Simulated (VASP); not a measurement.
# W (Im-3m) in VASP: further runs

W is run at these levels: PBEsol; tasks: single point, relaxation of cell and atoms.

All numbers are computed with VASP 6.6.1; they aren't measurements. Logs are shortened: lines on timing, memory, paths and dates and some standing lists are left out, and cuts for length are marked.

## 1. The cell of the first run

The structure is cubic, space group Im-3m (No. 229). The conventional cell has a = 3.156 Å, b = 3.156 Å, c = 3.156 Å, α = 90.00°, β = 90.00°, γ = 90.00°. W (site symmetry m-3m) has 14 W at 2.73 to 3.16 Å within 3.6 Å.

## 2. Single point, PBEsol

INCAR reads:

```
SYSTEM = W
PREC     = Accurate       ! precision mode
ENCUT    = 500            ! plane-wave cutoff, eV
EDIFF    = 1E-6           ! SCF threshold, eV
ISMEAR   = -1             ! smearing method
SIGMA    = 0.05           ! smearing width, eV
LREAL    = .FALSE.        ! projectors in reciprocal space
LASPH    = .TRUE.         ! aspherical terms in the spheres
NELM     = 120            ! most SCF steps
ALGO     = Normal         ! electronic algorithm
ISIF     = 2              ! what is computed and relaxed
LWAVE    = .FALSE.        ! write WAVECAR
LCHARG   = .FALSE.        ! write CHGCAR
GGA      = PS             ! functional
NBANDS   = 21             ! bands
GGA_COMPAT= .FALSE.
```

KPOINTS reads:

```
Automatic mesh
0
G
  7 7 7
  0 0 0
```

POSCAR reads:

```
W
1.0
    3.1563832141      0.0000000000      0.0000000000
    0.0000000000      3.1563832141      0.0000000000
    0.0000000000      0.0000000000      3.1563832141
W
2
Direct
    0.0000000000      0.0000000000      0.0000000000
    0.5000000000      0.5000000000      0.5000000000
```

Potentials or basis: VASP PAW PBE potentials, release 64 (W_sv).

On the command line:

```bash
$ cat potpaw_PBE.64/W_sv/POTCAR > POTCAR
$ mpirun -np 1 vasp_std > vasp.out
```

OUTCAR:

```text
SYSTEM = W
   PREC = Accurate
   ENCUT = 500
   EDIFF = 1E-6
   ISMEAR = -1
   LREAL = .FALSE.
   LASPH = .TRUE.
   NELM = 120
   ISIF = 2
   GGA = PS

 ion  position               nearest neighbor table
   1  0.000  0.000  0.000-   2 2.73   2 2.73   2 2.73   2 2.73   2 2.73   2 2.73   2 2.73   2 2.73

   2  0.500  0.500  0.500-   1 2.73   1 2.73   1 2.73   1 2.73   1 2.73   1 2.73   1 2.73   1 2.73

  LATTYP: Found a simple cubic cell.
 ALAT       =     3.1563832141

  Lattice vectors:

 A1 = (   3.1563832141,   0.0000000000,   0.0000000000)
 A2 = (   0.0000000000,   3.1563832141,   0.0000000000)
 A3 = (   0.0000000000,   0.0000000000,   3.1563832141)

Analysis of symmetry for initial positions (statically):
=====================================================================
 Subroutine PRICEL returns following result:

  LATTYP: Found a body centered cubic cell.
 ALAT       =     3.1563832141

  Lattice vectors:

 A1 = (   1.5781916070,   1.5781916071,  -1.5781916070)
 A2 = (  -1.5781916070,   1.5781916070,   1.5781916070)
 A3 = (   1.5781916070,  -1.5781916070,   1.5781916071)

   2 primitive cells build up your supercell.

 Routine SETGRP: Setting up the symmetry group for a
 simple cubic supercell.

 Subroutine GETGRP returns: Found 48 space group operations
 (whereof 48 operations were pure point group operations)
 out of a pool of 48 trial point group operations.

The static configuration has the point symmetry O_h .

Analysis of symmetry for dynamics (positions and initial velocities):
=====================================================================
 Subroutine PRICEL returns following result:

  LATTYP: Found a body centered cubic cell.
 ALAT       =     3.1563832141

  Lattice vectors:

 A1 = (   1.5781916070,   1.5781916071,  -1.5781916070)
 A2 = (  -1.5781916070,   1.5781916070,   1.5781916070)
 A3 = (   1.5781916070,  -1.5781916070,   1.5781916071)

   2 primitive cells build up your supercell.

 Routine SETGRP: Setting up the symmetry group for a
 simple cubic supercell.

 Subroutine GETGRP returns: Found 48 space group operations
 (whereof 48 operations were pure point group operations)
 out of a pool of 48 trial point group operations.

The dynamic configuration has the point symmetry O_h .

 Subroutine INISYM returns: Found 48 space group operations
 (whereof 48 operations are pure point group operations),
 and found     2 'primitive' translations

----------------------------------------------------------------------------------------

                                     Primitive cell

  volume of cell :      15.7231

  direct lattice vectors                    reciprocal lattice vectors
     1.578191607  1.578191607 -1.578191607     0.316818311  0.316818311  0.000000000
    -1.578191607  1.578191607  1.578191607    -0.000000000  0.316818311  0.316818311
     1.578191607 -1.578191607  1.578191607     0.316818311  0.000000000  0.316818311

  length of vectors
     2.733508047  2.733508047  2.733508047     0.448048753  0.448048753  0.448048753

  position of ions in fractional coordinates (direct lattice)
     0.000000000  0.000000000  0.000000000

  ion indices of the primitive-cell ions
   primitive index   ion index
                 1           1

----------------------------------------------------------------------------------------

 KPOINTS: Automatic mesh

Automatic generation of k-mesh.
 Grid dimensions read from file:
 generate k-points for:    7    7    7

 Generating k-lattice:

  Cartesian coordinates                     Fractional coordinates (reciprocal lattice)
     0.045259759  0.000000000  0.000000000     0.142857143  0.000000000  0.000000000
     0.000000000  0.045259759  0.000000000     0.000000000  0.142857143  0.000000000
     0.000000000  0.000000000  0.045259759     0.000000000  0.000000000  0.142857143

  Length of vectors
     0.045259759  0.045259759  0.045259759

  Shift w.r.t. Gamma in fractional coordinates (k-lattice)
     0.000000000  0.000000000  0.000000000

 Subroutine IBZKPT returns following result:
 ===========================================

 Found     20 irreducible k-points:

 Following reciprocal coordinates:
            Coordinates               Weight
  0.000000  0.000000  0.000000      1.000000
  0.142857  0.000000  0.000000      6.000000
  0.285714  0.000000  0.000000      6.000000
  0.428571  0.000000  0.000000      6.000000
  0.142857  0.142857  0.000000     12.000000
  0.285714  0.142857  0.000000     24.000000
[... 12 lines left out ...]
  0.428571  0.428571  0.285714     24.000000
  0.428571  0.428571  0.428571      8.000000
   k-points           NKPTS =     20   k-points in BZ     NKDIM =     20   number of bands    NBANDS=     21
   number of dos      NEDOS =    301   number of ions     NIONS =      2
   total plane-waves  NPLWV =  13824
   dimension x,y,z NGX =    24 NGY =   24 NGZ =   24
   dimension x,y,z NGXF=    48 NGYF=   48 NGZF=   48
   ions per type =               2
   NGX,Y,Z   is equivalent  to a cutoff of  12.64, 12.64, 12.64 a.u.
   NGXF,Y,Z  is equivalent  to a cutoff of  25.28, 25.28, 25.28 a.u.
 SYSTEM =  W
   PREC   = accura    normal or accurate (medium, high low for compatibility)
   ISTART =      0    job   : 0-new  1-cont  2-samecut
   ICHARG =      2    charge: 1-file 2-atom 10-const
   ISPIN  =      1    spin polarized calculation?
   LNONCOLLINEAR =      F non collinear calculations
   LSORBIT =      F    spin-orbit coupling
   LASPH  =      T    aspherical Exc in radial PAW
   ENCUT  =  500.0 eV  36.75 Ry    6.06 a.u.   5.75  5.75  5.75*2*pi/ulx,y,z
   NELM   =    120;   NELMIN=  2; NELMDL= -5     # of ELM steps
   EDIFF  = 0.1E-05   stopping-criterion for ELM
   LREAL  =      F    real-space projection
   EDIFFG = 0.1E-04   stopping-criterion for IOM
   NSW    =      0    number of steps for IOM
   IBRION =     -1    ionic relax: 0-MD 1-quasi-New 2-CG
   NFREE  =      0    steps in history (QN), initial steepest desc. (CG)
   ISIF   =      2    stress and relaxation
   ISYM   =      2    0-nonsym 1-usesym 2-fastsym
   POTIM  = 0.5000    time-step for ionic-motion
   TEBEG  =    0.0;   TEEND  =   0.0 temperature during run
   PSTRESS=    0.0 pullay stress
   NELECT =      28.0000    total number of electrons
   NUPDOWN=      -1.0000    fix difference up-down
   EMIN   =  10.00;   EMAX   =-10.00  energy-range for DOS
   EFERMI =   0.00;   METHOD = LEGACY
   ISMEAR =    -1;   SIGMA  =   0.05  broadening in eV -4-tet -1-fermi 0-gaus
   EFERMI_NEDOS =   21; number of points for ismear=-14 and -15
   IALGO  =     38    algorithm
   IMIX   =      4    mixing-type and parameters
     AMIX     =   0.40;   BMIX     =  1.00
     AMIX_MAG =   1.60;   BMIX_MAG =  1.00
  volume/ion in A,a.u.               =      15.72       106.10
  Fermi-wavevector in a.u.,A,eV,Ry     =   1.574966  2.976254 33.749485  2.480517
  Thomas-Fermi vector in A             =   2.676021
   LORBIT       =      0    0 simple, 1 ext, 2 COOP (PROOUT), +10 PAW based schemes
   GGA     = PS    functional components
   LHFCALC =     F    Hartree Fock is set to
   AEXX    =    0.0000 exact exchange contribution
   IVDW    =     0    specifies the selected vdW correction
   LEPSILON=     F    determine dielectric tensor
   LRPA    =     F    only Hartree local field effects (RPA)
 non-spin polarized calculation
  energy-cutoff  :      500.00
  volume of cell :       31.45
 maximum number of plane-waves:       812
 NGX is ok and might be reduce to    24

 number of electron      28.0000002 magnetization

 Free energy of the ion-electron system (eV)
  ---------------------------------------------------
  ext. energy  EPLUGINS =         0.00000000
  ---------------------------------------------------
  free energy    TOTEN  =       -27.57512200 eV

  energy without entropy =      -27.56157709  energy(sigma->0) =      -27.56834955

 E-fermi :  11.4362     XC(G=0): -13.8096

 val. band max:       11.4044511147   @ k =   0.4286   0.4286   0.0000
 cond. band min:      11.5340251430   @ k =   0.4286   0.1429   0.0000
 fundamental gap:      0.1295740283
 Fermi energy:        11.4362462104

 k-point     1 :       0.0000    0.0000    0.0000
  band No.  band energies     occupation
      1     -62.7593      2.00000
      2     -62.5161      2.00000
      3     -27.2323      2.00000
      4     -27.2323      2.00000
      5     -27.2323      2.00000
      6     -26.3035      2.00000
[... 13 lines left out ...]
     20      19.7106      0.00000
     21      19.7106      0.00000

 k-point     2 :       0.1429    0.0000    0.0000
  band No.  band energies     occupation
      1     -62.7458      2.00000
      2     -62.5265      2.00000
      3     -27.2324      2.00000
      4     -27.1852      2.00000
      5     -27.1852      2.00000
      6     -26.3999      2.00000
[... 13 lines left out ...]
     20      18.2545      0.00000
     21      21.9303      0.00000

 k-point     3 :       0.2857    0.0000    0.0000
  band No.  band energies     occupation
      1     -62.7085      2.00000
      2     -62.5566      2.00000
      3     -27.2078      2.00000
      4     -27.0537      2.00000
      5     -27.0537      2.00000
      6     -26.6383      2.00000
[... 13 lines left out ...]
     20      15.9840      0.00000
     21      25.5900      0.00000
[... 361 lines left out ...]
 k-point    19 :       0.4286    0.4286    0.2857
  band No.  band energies     occupation
      1     -62.6186      2.00000
      2     -62.6111      2.00000
      3     -27.3884      2.00000
      4     -27.3700      2.00000
      5     -26.9681      2.00000
      6     -26.8232      2.00000
[... 13 lines left out ...]
     20      19.9975      0.00000
     21      20.7825      0.00000

 k-point    20 :       0.4286    0.4286    0.4286
  band No.  band energies     occupation
      1     -62.6130      2.00000
      2     -62.6103      2.00000
      3     -27.2366      2.00000
      4     -27.1101      2.00000
      5     -27.1101      2.00000
      6     -26.8201      2.00000
[... 13 lines left out ...]
     20      18.9607      0.00000
     21      21.9537      0.00000

------------------------ aborting loop because EDIFF is reached ----------------------------------------

  FORCE on cell =-STRESS in cart. coord.  units (eV):
  Direction    XX          YY          ZZ          XY          YZ          ZX
  --------------------------------------------------------------------------------------
  -------------------------------------------------------------------------------------
  Total        0.1263480      0.1263480      0.1263480     -0.0000000     -0.0000000      0.0000000
  in kB        6.4373913      6.4373913      6.4373913     -0.0000000     -0.0000000      0.0000000
  external PRESSURE =       6.4373913 kB  Pullay stress =       0.0000000 kB

 VOLUME and BASIS-vectors are now :
 -----------------------------------------------------------------------------
  energy-cutoff  :      500.00
  volume of cell :       31.45
      direct lattice vectors                 reciprocal lattice vectors
     3.156383214  0.000000000  0.000000000     0.316818311  0.000000000  0.000000000
     0.000000000  3.156383214  0.000000000     0.000000000  0.316818311  0.000000000
     0.000000000  0.000000000  3.156383214     0.000000000  0.000000000  0.316818311

 POSITION                                       TOTAL-FORCE (eV/Angst)
 -----------------------------------------------------------------------------------
      0.00000      0.00000      0.00000        -0.000000     -0.000000      0.000000
      1.57819      1.57819      1.57819         0.000000      0.000000     -0.000000
 -----------------------------------------------------------------------------------
    total drift:                                0.000000      0.000000     -0.000000

  FREE ENERGIE OF THE ION-ELECTRON SYSTEM (eV)
  ---------------------------------------------------
  free  energy   TOTEN  =       -27.5751220024 eV

  energy  without entropy=      -27.5615770897  energy(sigma->0) =      -27.56834955
```

Run time: 17 s. Hardware: 1 thread of Intel Xeon (Emerald Rapids), shared host; peak memory 0.14 GiB.

What came out:

* Free energy: -27.5751 eV
* Pressure: 0.6 GPa
* Band gap on the k mesh: zero (bands 14 and 15 overlap by 0.33 eV)

Caveat: the PAW data sets were made with another functional, which shifts forces and pressure a little; spin-orbit coupling is left out, which moves the levels of the heavy elements.

## 3. Relaxation of cell and atoms, PBEsol

INCAR reads:

```
PREC = Accurate
ENCUT = 500
EDIFF = 1E-7
ISMEAR = -1
SIGMA = 0.05
LREAL = False
LASPH = True
NELM = 120
ALGO = Normal
ISIF = 3
LWAVE = False
LCHARG = False
GGA = PS
IBRION = 2
NSW = 80
EDIFFG = -0.03
GGA_COMPAT = False
NELMIN = 4
```

KPOINTS reads:

```
Automatic mesh
0
Gamma
  7 7 7
```

POSCAR is that of step 2.

Potentials or basis: VASP PAW PBE potentials, release 64 (W_sv).

On the command line:

```bash
$ cat potpaw_PBE.64/W_sv/POTCAR > POTCAR
$ mpirun -np 1 vasp_std > vasp.out
```

Run time: 18 s. Hardware: 1 thread of Intel Xeon 8481C, shared host; peak memory 0.14 GiB.

Results (log left out):

| Item | Value |
| --- | --- |
| Free energy | -27.5752 eV |
| Relaxed volume | 15.75 Å³/atom |
| Relaxed cell | a = 3.158 Å, b = 3.158 Å, c = 3.158 Å, α = 90.00°, β = 90.00°, γ = 90.00° |
| Space group after relaxing (to 0.1 Å) | Im-3m (No. 229) |
| Energy gained by relaxing | 0.1 meV/atom |
| Ionic steps | 3 |
| Pressure after relaxing | 0.0 GPa |
| Band gap on the k mesh | zero (bands 14 and 15 overlap by 0.33 eV) |

Step by step:
```
step  energy change (eV)  largest force (eV/Å)  pressure (GPa)  volume (Å³)
   1              0.0000                0.0000            0.65        31.45
   2              0.0015                0.0000           -2.29        31.74
   3             -0.0001                0.0000            0.01        31.51
```

Final structure:
```
CELL_PARAMETERS angstrom
3.15850 0.00000 0.00000
0.00000 3.15850 0.00000
0.00000 0.00000 3.15850
ATOMIC_POSITIONS crystal
W 0.00000 0.00000 0.00000
W 0.50000 0.50000 0.50000
```

Levels at points of the mesh, in eV from the Fermi level:
| k point | band 11 | band 12 | band 13 | band 14 | band 15 | band 16 | band 17 | band 18 |
| --- | --- | --- | --- | --- | --- | --- | --- | --- |
| (0.00, 0.00, 0.00) | -5.95 | -1.30 | -1.30 | -1.30 | 2.20 | 2.20 | 5.17 | 5.17 |

Caveat: the PAW data sets were made with another functional, which shifts forces and pressure a little; spin-orbit coupling is left out, which moves the levels of the heavy elements.

The gap in the log of VASP goes by the Fermi energy; the results here count the filled bands.